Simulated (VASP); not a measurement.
# Cd2TeO3 (P-6m2) in VASP: a series of runs, part 3 of 3

VASP 6.6.1. The steps go on from the part before.

**4. Relaxation of cell and atoms, PBE**

This run uses another cell than the first one, of 19.17 Å³/atom.

INCAR

```
PREC = Accurate
ENCUT = 600
EDIFF = 1E-7
ISMEAR = 0
SIGMA = 0.1
LREAL = F
LASPH = T
NELM = 100
ALGO = Normal
ISIF = 3
LWAVE = F
LCHARG = F
GGA = PE
IBRION = 2
NSW = 90
EDIFFG = -0.04
```

KPOINTS

```
Automatic mesh
0
Gamma
  6 6 2
```

POSCAR

```
Cd2TeO3
1.0
    4.0583960100      0.0000000000      0.0000000000
   -2.0291980100      3.5146740500      0.0000000000
    0.0000000000      0.0000000000      8.0626260000
Cd Te O
2 1 3
Direct
    0.0000000000      0.0000000000      0.2450700000
    0.0000000000      0.0000000000      0.7549300000
    0.3333333300      0.6666666700      0.0000000000
    0.3333333300      0.6666666700      0.5000000000
    0.6666666700      0.3333333300      0.0000000000
    0.6666666700      0.3333333300      0.5000000000
```

Potentials or basis: VASP PAW PBE potentials, release 64 (Cd, Te, O).

Launch:

```sh
$ cat potpaw_PBE.64/Cd/POTCAR potpaw_PBE.64/Te/POTCAR potpaw_PBE.64/O/POTCAR > POTCAR
$ mpirun -np 1 vasp_std > vasp.out
```

OUTCAR:

```text
PREC = Accurate
   ENCUT = 600
   EDIFF = 1E-7
   ISMEAR = 0
   LREAL = F
   LASPH = T
   NELM = 100
   ISIF = 3
   GGA = PE
   IBRION = 2
   NSW = 90
   EDIFFG = -0.04

 ion  position               nearest neighbor table
   1  0.000  0.000  0.245-   3 3.07   3 3.07   3 3.07
   2  0.000  0.000  0.755-   3 3.07   3 3.07   3 3.07
   3  0.333  0.667  0.000-   5 2.34   5 2.34   5 2.34   1 3.07   2 3.07   2 3.07   1 3.07   2 3.07
                             1 3.07
   4  0.333  0.667  0.500-
   5  0.667  0.333  0.000-   3 2.34   3 2.34   3 2.34
   6  0.667  0.333  0.500-

  LATTYP: Found a hexagonal cell.
 ALAT       =     4.0583960100
 C/A-ratio  =     1.9866533429

  Lattice vectors:

 A1 = (   4.0583960100,   0.0000000000,   0.0000000000)
 A2 = (  -2.0291980100,   3.5146740500,   0.0000000000)
 A3 = (   0.0000000000,   0.0000000000,   8.0626260000)

Analysis of symmetry for initial positions (statically):
=====================================================================
 Subroutine PRICEL returns:
 Original cell was already a primitive cell.

 Routine SETGRP: Setting up the symmetry group for a
 hexagonal supercell.

 Subroutine GETGRP returns: Found 12 space group operations
 (whereof 12 operations were pure point group operations)
 out of a pool of 24 trial point group operations.

The static configuration has the point symmetry D_3h.

Analysis of symmetry for dynamics (positions and initial velocities):
=====================================================================
 Subroutine PRICEL returns:
 Original cell was already a primitive cell.

 Routine SETGRP: Setting up the symmetry group for a
 hexagonal supercell.

 Subroutine GETGRP returns: Found 12 space group operations
 (whereof 12 operations were pure point group operations)
 out of a pool of 24 trial point group operations.

The dynamic configuration has the point symmetry D_3h.

 Subroutine INISYM returns: Found 12 space group operations
 (whereof 12 operations are pure point group operations),
 and found     1 'primitive' translations

----------------------------------------------------------------------------------------

                                     Primitive cell

  volume of cell :     115.0048

  direct lattice vectors                    reciprocal lattice vectors
     4.058396010  0.000000000  0.000000000     0.246402765  0.142260703  0.000000000
    -2.029198010  3.514674050  0.000000000     0.000000000  0.284521405  0.000000000
     0.000000000  0.000000000  8.062626000     0.000000000  0.000000000  0.124029069

  length of vectors
     4.058396010  4.058396018  8.062626000     0.284521406  0.284521405  0.124029069

  position of ions in fractional coordinates (direct lattice)
     0.000000000  0.000000000  0.245070000
     0.000000000  0.000000000  0.754930000
     0.333333330  0.666666670  0.000000000
     0.333333330  0.666666670  0.500000000
     0.666666670  0.333333330  0.000000000
     0.666666670  0.333333330  0.500000000

  ion indices of the primitive-cell ions
   primitive index   ion index
                 1           1
                 2           2
                 3           3
                 4           4
                 5           5
                 6           6

----------------------------------------------------------------------------------------

 KPOINTS: Automatic mesh

Automatic generation of k-mesh.
 Grid dimensions read from file:
 generate k-points for:    6    6    2

 Generating k-lattice:

  Cartesian coordinates                     Fractional coordinates (reciprocal lattice)
     0.041067128  0.023710117  0.000000000     0.166666667  0.000000000  0.000000000
     0.000000000  0.047420234  0.000000000     0.000000000  0.166666667  0.000000000
     0.000000000  0.000000000  0.062014535     0.000000000  0.000000000  0.500000000

  Length of vectors
     0.047420234  0.047420234  0.062014535

  Shift w.r.t. Gamma in fractional coordinates (k-lattice)
     0.000000000  0.000000000  0.000000000

 Subroutine IBZKPT returns following result:
 ===========================================

 Found     14 irreducible k-points:

 Following reciprocal coordinates:
            Coordinates               Weight
  0.000000  0.000000  0.000000      1.000000
  0.166667 -0.000000  0.000000      6.000000
  0.333333 -0.000000  0.000000      6.000000
  0.500000  0.000000  0.000000      3.000000
  0.166667  0.166667  0.000000      6.000000
  0.333333  0.166667  0.000000     12.000000
  0.333333  0.333333  0.000000      2.000000
  0.000000  0.000000  0.500000      1.000000
  0.166667 -0.000000  0.500000      6.000000
  0.333333 -0.000000  0.500000      6.000000
  0.500000  0.000000  0.500000      3.000000
  0.166667  0.166667  0.500000      6.000000
  0.333333  0.166667  0.500000     12.000000
  0.333333  0.333333  0.500000      2.000000
   k-points           NKPTS =     14   k-points in BZ     NKDIM =     14   number of bands    NBANDS=     28
   number of dos      NEDOS =    301   number of ions     NIONS =      6
   total plane-waves  NPLWV =  65536
   dimension x,y,z NGX =    32 NGY =   32 NGZ =   64
   dimension x,y,z NGXF=    64 NGYF=   64 NGZF=  128
   ions per type =               2   1   3
   NGX,Y,Z   is equivalent  to a cutoff of  13.11, 13.11, 13.20 a.u.
   NGXF,Y,Z  is equivalent  to a cutoff of  26.22, 26.22, 26.39 a.u.
 SYSTEM =  unknown system
   PREC   = accura    normal or accurate (medium, high low for compatibility)
   ISTART =      0    job   : 0-new  1-cont  2-samecut
   ICHARG =      2    charge: 1-file 2-atom 10-const
   ISPIN  =      1    spin polarized calculation?
   LNONCOLLINEAR =      F non collinear calculations
   LSORBIT =      F    spin-orbit coupling
   LASPH  =      T    aspherical Exc in radial PAW
   ENCUT  =  600.0 eV  44.10 Ry    6.64 a.u.   8.11  8.11 16.10*2*pi/ulx,y,z
   NELM   =    100;   NELMIN=  2; NELMDL= -5     # of ELM steps
   EDIFF  = 0.1E-06   stopping-criterion for ELM
   LREAL  =      F    real-space projection
   EDIFFG = -.4E-01   stopping-criterion for IOM
   NSW    =     90    number of steps for IOM
   IBRION =      2    ionic relax: 0-MD 1-quasi-New 2-CG
   NFREE  =      1    steps in history (QN), initial steepest desc. (CG)
   ISIF   =      3    stress and relaxation
   ISYM   =      2    0-nonsym 1-usesym 2-fastsym
   POTIM  = 0.5000    time-step for ionic-motion
   TEBEG  =    0.0;   TEEND  =   0.0 temperature during run
   PSTRESS=    0.0 pullay stress
   NELECT =      48.0000    total number of electrons
   NUPDOWN=      -1.0000    fix difference up-down
   EMIN   =  10.00;   EMAX   =-10.00  energy-range for DOS
   EFERMI =   0.00;   METHOD = LEGACY
   ISMEAR =     0;   SIGMA  =   0.10  broadening in eV -4-tet -1-fermi 0-gaus
   EFERMI_NEDOS =   21; number of points for ismear=-14 and -15
   IALGO  =     38    algorithm
   IMIX   =      4    mixing-type and parameters
     AMIX     =   0.40;   BMIX     =  1.00
     AMIX_MAG =   1.60;   BMIX_MAG =  1.00
  volume/ion in A,a.u.               =      19.17       129.35
  Fermi-wavevector in a.u.,A,eV,Ry     =   1.223442  2.311969 20.365328  1.496809
  Thomas-Fermi vector in A             =   2.358552
   LORBIT       =      0    0 simple, 1 ext, 2 COOP (PROOUT), +10 PAW based schemes
   GGA     = PE    functional components
   LHFCALC =     F    Hartree Fock is set to
   AEXX    =    0.0000 exact exchange contribution
   IVDW    =     0    specifies the selected vdW correction
   LEPSILON=     F    determine dielectric tensor
   LRPA    =     F    only Hartree local field effects (RPA)
 conjugate gradient relaxation of ions
 non-spin polarized calculation
 Gauss-broadening in eV      SIGMA  =   0.10
  energy-cutoff  :      600.00
  volume of cell :      115.00
 maximum number of plane-waves:      3854
   NGX = 17   NGY = 17   NGZ = 33

--------------------------------------- Ionic step        1  -------------------------------------------

 number of electron      48.0000003 magnetization

 Free energy of the ion-electron system (eV)
  ---------------------------------------------------
  ext. energy  EPLUGINS =         0.00000000
  ---------------------------------------------------
  free energy    TOTEN  =       -16.69109335 eV

  energy without entropy =      -16.67651378  energy(sigma->0) =      -16.68380357

 E-fermi :   2.1944     XC(G=0):  -9.8058

 val. band max:        2.1757726555   @ k =   0.1667  -0.0000   0.0000
 cond. band min:       2.2496010420   @ k =   0.0000   0.0000   0.0000
 fundamental gap:      0.0738283866
 Fermi energy:         2.1943716694
[... 989 lines left out ...]
     27       5.4566      0.00000
     28       9.8914      0.00000

[... ionic steps 4 to 15 ...]

--------------------------------------- Ionic step       16  -------------------------------------------

 number of electron      47.9999991 magnetization

------------------------ aborting loop because EDIFF is reached ----------------------------------------
[... 75 lines left out ...]
--------------------------------------- Ionic step       18  -------------------------------------------

 number of electron      47.9999992 magnetization

 Free energy of the ion-electron system (eV)
  ---------------------------------------------------
  ext. energy  EPLUGINS =         0.00000000
  ---------------------------------------------------
  free energy    TOTEN  =       -18.83287096 eV

  energy without entropy =      -18.81762527  energy(sigma->0) =      -18.82524811

 E-fermi :   3.7044     XC(G=0): -10.5810

 val. band max:        3.6019123849   @ k =   0.0000   0.0000   0.0000
 cond. band min:       3.7194227392   @ k =   0.5000   0.0000   0.0000
 fundamental gap:      0.1175103543
 Fermi energy:         3.7043978537
[... 465 lines left out ...]
  FREE ENERGIE OF THE ION-ELECTRON SYSTEM (eV)
  ---------------------------------------------------
  free  energy   TOTEN  =       -18.8328709578 eV

  energy  without entropy=      -18.8176252667  energy(sigma->0) =      -18.82524811

 reached required accuracy - stopping structural energy minimisation
```

CONTCAR:

```text
Cd2TeO3
   1.00000000000000
     3.8387836593868387    0.0000000003729926    0.0000000000000000
    -1.9193918340998330    3.3244841739652955    0.0000000000000000
    -0.0000000000000000   -0.0000000000000000    7.7351875351471264
  Cd              Te              O
     2     1     3
Direct
     0.0000000000000000    0.0000000000000000    0.3196865940488230
     0.0000000000000000    0.0000000000000000    0.6803134059511772
     0.3333333300000021    0.6666666699999979    1.0000000000000000
     0.3333333300000021    0.6666666699999979    0.5000000000000000
     0.6666666699999979    0.3333333300000021    1.0000000000000000
     0.6666666699999979    0.3333333300000021    0.5000000000000000

  0.00000000E+00  0.00000000E+00  0.00000000E+00
  0.00000000E+00  0.00000000E+00  0.00000000E+00
  0.00000000E+00  0.00000000E+00  0.00000000E+00
  0.00000000E+00  0.00000000E+00  0.00000000E+00
  0.00000000E+00  0.00000000E+00  0.00000000E+00
  0.00000000E+00  0.00000000E+00  0.00000000E+00
```

Wall time 30 min (1 thread of Intel Xeon 8259CL, shared host); peak memory 0.3 GiB.

Results:

| Quantity | Value |
| --- | --- |
| Free energy | -18.8329 eV |
| Relaxed volume | 16.45 Å³/atom |
| Relaxed cell | a = 3.839 Å, b = 3.839 Å, c = 7.735 Å, α = 90.00°, β = 90.00°, γ = 120.00° |
| Space group after relaxing (to 0.1 Å) | P-6m2 (No. 187) |
| Energy gained by relaxing | 357.0 meV/atom |
| Ionic steps | 18 |
| Pressure after relaxing | 0.0 GPa |
| Largest force after relaxing | 0.012 eV/Å |
| Band gap on the k mesh | zero (bands 24 and 25 overlap by 0.41 eV) |

Forces in eV/Å, atoms in the order of the input:
```
Cd   0.000  0.000  0.012
Cd   0.000  0.000 -0.012
Te   0.000  0.000  0.000
O    0.000  0.000  0.000
O    0.000  0.000  0.000
O    0.000  0.000  0.000
```

Step by step:
```csv
step,energy change (eV),largest force (eV/Å),pressure (GPa),volume (Å³)
1,0.0000,1.9532,-6.43,115.00
2,-0.7592,2.2998,-1.92,102.66
3,-1.0685,2.5059,11.73,86.92
4,-1.1045,2.5188,7.23,90.59
5,-1.5462,1.8615,6.88,89.36
6,-1.0831,4.0360,15.53,85.57
7,-1.7232,1.2986,7.36,88.43
8,-1.7752,0.0644,9.22,87.19
9,-1.7944,0.4473,8.42,87.62
10,-1.9863,0.4606,1.68,93.30
11,-2.0036,0.4738,-0.82,96.01
12,-2.0434,0.4186,-0.69,96.33
13,-2.1223,0.2248,-0.01,97.18
14,-2.0759,0.2592,2.58,98.52
15,-2.1392,0.0419,0.71,97.68
16,-2.1413,0.0427,-0.33,99.08
17,-2.1416,0.0428,-0.07,98.72
18,-2.1418,0.0121,-0.03,98.72
```

Final structure:
```
Cd Te O
1.0
     3.83878    0.00000    0.00000
    -1.91939    3.32448    0.00000
     0.00000    0.00000    7.73519
Cd Te O
2 1 3
Direct
  0.00000 0.00000 0.31969
  0.00000 0.00000 0.68031
  0.33333 0.66667 0.00000
  0.33333 0.66667 0.50000
  0.66667 0.33333 0.00000
  0.66667 0.33333 0.50000
```

Caveat: the k points lie up to 0.41 Å⁻¹ apart in the final cell; semilocal functionals underestimate gaps, and a narrow one can read as zero; spin-orbit coupling is left out, which moves the levels of the heavy elements.

**5. The runs side by side**

| task | cell | cutoff (eV) | gap on the mesh (eV) | pressure (GPa) | largest force (eV/Å) |
| --- | --- | --- | --- | --- | --- |
| single point | a = 3.840, b = 3.840, c = 7.747 Å, angles 90.0, 90.0, 120.0°, 6 atoms, atomic positions A | 520 | none | 0.1 | 0.07 |
| single point | a = 4.058, b = 4.058, c = 8.063 Å, angles 90.0, 90.0, 120.0°, 6 atoms, atomic positions B | 520 | none | -6.3 | 1.95 |
| relaxation of cell and atoms | relaxed from a = 4.058, b = 4.058, c = 8.063 Å, angles 90.0, 90.0, 120.0°, 6 atoms, atomic positions B | 600 | none | 0.0 | 0.01 |

Alike in all rows: level PBE; potentials or basis VASP PAW PBE potentials, release 64 (Cd, Te, O); no spin polarisation; k mesh 6 × 6 × 2; smearing gaussian 0.1 eV.

Caveats: all runs use coarse meshes; semilocal functionals underestimate gaps, and a narrow one can read as zero; spin-orbit coupling is left out, which moves the levels of the heavy elements; forces of over 1 eV/Å act on the atoms, so gaps and moduli don't describe the material at rest (at least some runs).

Absolute energies hang on the potentials; compare differences alone.

The gap in the log of VASP goes by the Fermi energy; the results here count the filled bands.